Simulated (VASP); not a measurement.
# BP (F-43m) in VASP: single point with r2SCANh

Aim: the single point of BP with r2SCANh.

Program: VASP 6.6.1. These are calculated values, not measurements. Logs are shortened: lines on timing, memory, paths and dates and some standing lists are left out, and cuts for length are marked.

## 1. The cell of the first run

Symmetry: F-43m, No. 216, cubic system. Conventional cell: a = 4.548 Å, b = 4.548 Å, c = 4.548 Å, α = 90.00°, β = 90.00°, γ = 90.00°. B (site symmetry -43m) has 4 P at 1.97 Å within 2.6 Å. Within 2.6 Å of P (site symmetry -43m) lie 4 B at 1.97 Å.

## 2. Single point, r2SCANh

Input file POSCAR:

```
BP
1.0
   -4.5480984036      4.5480984036     -4.5480984036
    4.5480984036      4.5480984036      4.5480984036
    4.5480984036     -4.5480984036     -4.5480984036
B P
16 16
Direct
    0.0000000000      0.0000000000      0.0000000000
    0.0000000000      0.2500000000      0.7500000000
    0.0000000000      0.5000000000      0.5000000000
    0.0000000000      0.7500000000      0.2500000000
    0.2500000000      0.0000000000      0.7500000000
    0.2500000000      0.2500000000      0.5000000000
    0.2500000000      0.5000000000      0.2500000000
    0.2500000000      0.7500000000      0.0000000000
    0.5000000000      0.0000000000      0.5000000000
    0.5000000000      0.2500000000      0.2500000000
    0.5000000000      0.5000000000      0.0000000000
    0.5000000000      0.7500000000      0.7500000000
    0.7500000000      0.0000000000      0.2500000000
    0.7500000000      0.2500000000      0.0000000000
    0.7500000000      0.5000000000      0.7500000000
    0.7500000000      0.7500000000      0.5000000000
    0.0000000000      0.0000000000      0.7500000000
    0.0000000000      0.2500000000      0.5000000000
    0.0000000000      0.5000000000      0.2500000000
    0.0000000000      0.7500000000      0.0000000000
    0.2500000000      0.0000000000      0.5000000000
    0.2500000000      0.2500000000      0.2500000000
    0.2500000000      0.5000000000      0.0000000000
    0.2500000000      0.7500000000      0.7500000000
    0.5000000000      0.0000000000      0.2500000000
    0.5000000000      0.2500000000      0.0000000000
    0.5000000000      0.5000000000      0.7500000000
    0.5000000000      0.7500000000      0.5000000000
    0.7500000000      0.0000000000      0.0000000000
    0.7500000000      0.2500000000      0.7500000000
    0.7500000000      0.5000000000      0.5000000000
    0.7500000000      0.7500000000      0.2500000000
```

Input file INCAR.step1:

```
SYSTEM = BP
ALGO = Normal
EDIFF = 1E-5
ENCUT = 460
GGA = PE
GGA_COMPAT = .FALSE.
ISIF = 2
ISMEAR = 0
LASPH = .TRUE.
LREAL = Auto
LWAVE = .TRUE.
NBANDS = 86
NELM = 120
PREC = Accurate
SIGMA = 0.01
```

Input file INCAR.step2:

```
SYSTEM = BP
AEXX = 0.1
ALGO = Normal
EDIFF = 1E-6
ENCUT = 460
GGA_COMPAT = .FALSE.
ISIF = 2
ISMEAR = 0
ISTART = 1
LASPH = .TRUE.
LCHARG = .TRUE.
LELF = .TRUE.
LHFCALC = .TRUE.
LMIXTAU = .TRUE.
LREAL = Auto
LVHAR = .TRUE.
LWAVE = .FALSE.
METAGGA = R2SCAN
NBANDS = 86
NELM = 120
PREC = Accurate
PRECFOCK = Fast
SIGMA = 0.01
```

Input file KPOINTS:

```
k-points
0
G
  1 1 1
  0 0 0
```

Potentials or basis: VASP PAW PBE potentials, release 64 (B, P).

Command:

```
$ cat potpaw_PBE.64/B/POTCAR potpaw_PBE.64/P/POTCAR > POTCAR
$ cp INCAR.step1 INCAR
$ mpirun -np 1 vasp_gam > vasp.out
$ cp INCAR.step2 INCAR
$ mpirun -np 1 vasp_gam > vasp.out
```

OUTCAR:

```text
SYSTEM = BP
   AEXX = 0.1
   EDIFF = 1E-6
   ENCUT = 460
   ISIF = 2
   ISMEAR = 0
   ISTART = 1
   LASPH = .TRUE.
   LHFCALC = .TRUE.
   LREAL = Auto
   METAGGA = R2SCAN
   NELM = 120
   PREC = Accurate
   PRECFOCK = Fast

 ion  position               nearest neighbor table
   1  0.000  0.000  0.000-  17 1.97  20 1.97  22 1.97  29 1.97
   2  0.000  0.250  0.750-  17 1.97  18 1.97  23 1.97  30 1.97
   3  0.000  0.500  0.500-  18 1.97  19 1.97  24 1.97  31 1.97
   4  0.000  0.750  0.250-  19 1.97  20 1.97  21 1.97  32 1.97
   5  0.250  0.000  0.750-  17 1.97  21 1.97  24 1.97  26 1.97
   6  0.250  0.250  0.500-  18 1.97  21 1.97  22 1.97  27 1.97
[... 24 lines left out ...]
  31  0.750  0.500  0.500-   3 1.97  10 1.97  15 1.97  16 1.97
  32  0.750  0.750  0.250-   4 1.97  11 1.97  13 1.97  16 1.97

  LATTYP: Found a body centered cubic cell.
 ALAT       =     9.0961968072

  Lattice vectors:

 A1 = (  -4.5480984036,   4.5480984036,  -4.5480984036)
 A2 = (   4.5480984036,   4.5480984036,   4.5480984036)
 A3 = (   4.5480984036,  -4.5480984036,  -4.5480984036)

Analysis of symmetry for initial positions (statically):
=====================================================================
 Subroutine PRICEL returns following result:

  LATTYP: Found a face centered cubic cell.
 ALAT       =     4.5480984036

  Lattice vectors:

 A1 = (   2.2740492018,   0.0000000000,   2.2740492018)
 A2 = (   0.0000000000,  -2.2740492018,   2.2740492018)
 A3 = (   2.2740492018,  -2.2740492018,  -0.0000000000)

  16 primitive cells build up your supercell.

 Routine SETGRP: Setting up the symmetry group for a
 body centered cubic supercell.

 Subroutine GETGRP returns: Found 24 space group operations
 (whereof 24 operations were pure point group operations)
 out of a pool of 48 trial point group operations.

The static configuration has the point symmetry T_d .

Analysis of symmetry for dynamics (positions and initial velocities):
=====================================================================
 Subroutine PRICEL returns following result:

  LATTYP: Found a face centered cubic cell.
 ALAT       =     4.5480984036

  Lattice vectors:

 A1 = (   2.2740492018,   0.0000000000,   2.2740492018)
 A2 = (   0.0000000000,  -2.2740492018,   2.2740492018)
 A3 = (   2.2740492018,  -2.2740492018,  -0.0000000000)

  16 primitive cells build up your supercell.

 Routine SETGRP: Setting up the symmetry group for a
 body centered cubic supercell.

 Subroutine GETGRP returns: Found 24 space group operations
 (whereof 24 operations were pure point group operations)
 out of a pool of 48 trial point group operations.

The dynamic configuration has the point symmetry T_d .

 Subroutine INISYM returns: Found 24 space group operations
 (whereof 24 operations are pure point group operations),
 and found    16 'primitive' translations

----------------------------------------------------------------------------------------

                                     Primitive cell

  volume of cell :      23.5196

  direct lattice vectors                    reciprocal lattice vectors
     2.274049202  0.000000000  2.274049202     0.219872112  0.219872112  0.219872112
     0.000000000 -2.274049202  2.274049202    -0.219872112 -0.219872112  0.219872112
     2.274049202 -2.274049202 -0.000000000     0.219872112 -0.219872112 -0.219872112

  length of vectors
     3.215991223  3.215991223  3.215991223     0.380829669  0.380829669  0.380829669

  position of ions in fractional coordinates (direct lattice)
     0.000000000  0.000000000  0.000000000
     0.250000000  0.250000000  0.250000000

  ion indices of the primitive-cell ions
   primitive index   ion index
                 1           1
                 2          17

----------------------------------------------------------------------------------------

 KPOINTS: k-points

Automatic generation of k-mesh.
 Grid dimensions read from file:
 generate k-points for:    1    1    1

 Generating k-lattice:

  Cartesian coordinates                     Fractional coordinates (reciprocal lattice)
     0.000000000  0.109936056 -0.109936056     1.000000000  0.000000000  0.000000000
     0.109936056  0.109936056  0.000000000     0.000000000  1.000000000  0.000000000
     0.109936056  0.000000000 -0.109936056     0.000000000  0.000000000  1.000000000

  Length of vectors
     0.155473061  0.155473061  0.155473061

  Shift w.r.t. Gamma in fractional coordinates (k-lattice)
     0.000000000  0.000000000  0.000000000

 Subroutine IBZKPT returns following result:
 ===========================================

 Found      1 irreducible k-points:

 Following reciprocal coordinates:
            Coordinates               Weight
  0.000000  0.000000  0.000000      1.000000
   k-points           NKPTS =      1   k-points in BZ     NKDIM =      1   number of bands    NBANDS=     86
   number of dos      NEDOS =    301   number of ions     NIONS =     32
   total plane-waves  NPLWV = 175616
   dimension x,y,z NGX =    56 NGY =   56 NGZ =   56
   dimension x,y,z NGXF=   112 NGYF=  112 NGZF=  112
   ions per type =              16  16
   NGX,Y,Z   is equivalent  to a cutoff of  11.82, 11.82, 11.82 a.u.
   NGXF,Y,Z  is equivalent  to a cutoff of  23.64, 23.64, 23.64 a.u.
 SYSTEM =  BP
   PREC   = accura    normal or accurate (medium, high low for compatibility)
   ISTART =      1    job   : 0-new  1-cont  2-samecut
   ICHARG =      0    charge: 1-file 2-atom 10-const
   ISPIN  =      1    spin polarized calculation?
   LNONCOLLINEAR =      F non collinear calculations
   LSORBIT =      F    spin-orbit coupling
   LASPH  =      T    aspherical Exc in radial PAW
   ENCUT  =  460.0 eV  33.81 Ry    5.81 a.u.  13.78 13.78 13.78*2*pi/ulx,y,z
   NELM   =    120;   NELMIN=  2; NELMDL=  0     # of ELM steps
   EDIFF  = 0.1E-05   stopping-criterion for ELM
   LREAL  =      T    real-space projection
   EDIFFG = 0.1E-04   stopping-criterion for IOM
   NSW    =      0    number of steps for IOM
   IBRION =     -1    ionic relax: 0-MD 1-quasi-New 2-CG
   NFREE  =      0    steps in history (QN), initial steepest desc. (CG)
   ISIF   =      2    stress and relaxation
   ISYM   =      3    0-nonsym 1-usesym 2-fastsym
   POTIM  = 0.5000    time-step for ionic-motion
   TEBEG  =    0.0;   TEEND  =   0.0 temperature during run
   PSTRESS=    0.0 pullay stress
   NELECT =     128.0000    total number of electrons
   NUPDOWN=      -1.0000    fix difference up-down
   EMIN   =  10.00;   EMAX   =-10.00  energy-range for DOS
   EFERMI =   0.00;   METHOD = LEGACY
   ISMEAR =     0;   SIGMA  =   0.01  broadening in eV -4-tet -1-fermi 0-gaus
   EFERMI_NEDOS =   21; number of points for ismear=-14 and -15
   IALGO  =     38    algorithm
   IMIX   =      1    mixing-type and parameters
     AMIX     =   0.40;   BMIX     =  1.00
     AMIX_MAG =   1.60;   BMIX_MAG =  1.00
  volume/ion in A,a.u.               =      11.76        79.36
  Fermi-wavevector in a.u.,A,eV,Ry     =   1.142777  2.159536 17.768395  1.305940
  Thomas-Fermi vector in A             =   2.279474
   LORBIT       =      0    0 simple, 1 ext, 2 COOP (PROOUT), +10 PAW based schemes
   METAGGA = R2SCAN    functional components
   LHFCALC =     T    Hartree Fock is set to
   PRECFOCK=fast      Normal, Fast or Accurate (Low or Medium for compatibility)
   ENCUT4O =  -1.0   cutoff for four orbital integrals eV
   NKREDX  =     1    reduce k-point grid by
   NKREDY  =     1    reduce k-point grid by
   NKREDZ  =     1    reduce k-point grid by
   AEXX    =    0.1000 exact exchange contribution
   HFSCREEN=    0.0000 screening length (either q_TF or 0.3 A-1)
   HFSCREENC=   0.0000 screening length for correlation (either q_TF or 0.3 A-1)
   ENCUTFOCK=  -1.0 apply spherical cutoff to Coloumb kernel
   IVDW    =     0    specifies the selected vdW correction
   LEPSILON=     F    determine dielectric tensor
   LRPA    =     F    only Hartree local field effects (RPA)
 non-spin polarized calculation
 Gauss-broadening in eV      SIGMA  =   0.01
  energy-cutoff  :      460.00
  volume of cell :      376.31
 maximum number of plane-waves:      4196
 NGX is ok and might be reduce to    54

 number of electron     128.0000027 magnetization

 Free energy of the ion-electron system (eV)
  ---------------------------------------------------
  ext. energy  EPLUGINS =         0.00000000
  ---------------------------------------------------
  free energy    TOTEN  =      -283.80907373 eV

  energy without entropy =     -283.80907373  energy(sigma->0) =     -283.80907373

 E-fermi :   7.0903     XC(G=0): -10.4258

 val. band max:        7.0015336963   @ k =   0.0000   0.0000   0.0000
 cond. band min:       9.1721898513   @ k =   0.0000   0.0000   0.0000
 fundamental gap:      2.1706561549
 Fermi energy:         7.0903050514

 k-point     1 :       0.0000    0.0000    0.0000
  band No.  band energies     occupation
      1      -9.6969      2.00000
      2      -6.6517      2.00000
      3      -6.6517      2.00000
      4      -6.6517      2.00000
      5      -6.6517      2.00000
      6      -6.6517      2.00000
[... 68 lines left out ...]
     75      11.8695      0.00000
     76      11.8695      0.00000
 [bands above 76 left out]

------------------------ aborting loop because EDIFF is reached ----------------------------------------

  FORCE on cell =-STRESS in cart. coord.  units (eV):
  Direction    XX          YY          ZZ          XY          YZ          ZX
  --------------------------------------------------------------------------------------
  -------------------------------------------------------------------------------------
  Total       -1.6811877     -1.6811877     -1.6811877      0.0000000     -0.0000000     -0.0000000
  in kB       -7.1577618     -7.1577618     -7.1577618      0.0000000     -0.0000000     -0.0000000
  external PRESSURE =      -7.1577618 kB  Pullay stress =       0.0000000 kB

 VOLUME and BASIS-vectors are now :
 -----------------------------------------------------------------------------
  energy-cutoff  :      460.00
  volume of cell :      376.31
      direct lattice vectors                 reciprocal lattice vectors
    -4.548098404  4.548098404 -4.548098404     0.000000000  0.109936056 -0.109936056
     4.548098404  4.548098404  4.548098404     0.109936056  0.109936056  0.000000000
     4.548098404 -4.548098404 -4.548098404     0.109936056  0.000000000 -0.109936056

 POSITION                                       TOTAL-FORCE (eV/Angst)
 -----------------------------------------------------------------------------------
      0.00000      0.00000      0.00000        -0.000000      0.000000      0.000000
      4.54810     -2.27405     -2.27405        -0.000000      0.000000      0.000000
      4.54810      0.00000      0.00000        -0.000000      0.000000      0.000000
      4.54810      2.27405      2.27405        -0.000000      0.000000      0.000000
      2.27405     -2.27405     -4.54810        -0.000000      0.000000      0.000000
      2.27405      0.00000     -2.27405         0.000000      0.000000     -0.000000
[... 24 lines left out ...]
      1.13702      3.41107     -3.41107         0.000000     -0.000000      0.000000
      1.13702      5.68512     -1.13702         0.000000     -0.000000     -0.000000
 -----------------------------------------------------------------------------------
    total drift:                               -0.000015     -0.000014      0.000015

  FREE ENERGIE OF THE ION-ELECTRON SYSTEM (eV)
  ---------------------------------------------------
  free  energy   TOTEN  =      -283.8090737318 eV

  energy  without entropy=     -283.8090737318  energy(sigma->0) =     -283.80907373
```

Wall time 5.8 min (1 thread of Intel Xeon (Emerald Rapids), shared host); peak memory 0.52 GiB.

Results:

```
Free energy            : -283.8091 eV
Pressure               : -0.7 GPa
Band gap on the k mesh : 2.17 eV
```

Levels at points of the mesh, in eV from the valence-band top:
| k point | band 61 | band 62 | band 63 | band 64 | band 65 | band 66 | band 67 | band 68 |
| --- | --- | --- | --- | --- | --- | --- | --- | --- |
| (0.00, 0.00, 0.00) | -2.09 | 0.00 | 0.00 | 0.00 | 2.17 | 2.17 | 2.17 | 2.53 |

Caveat: the k points lie up to 0.98 Å⁻¹ apart; the PAW data sets were made with another functional, which shifts forces and pressure a little; an odd mesh through Γ misses points on the zone boundary, where band edges can lie.
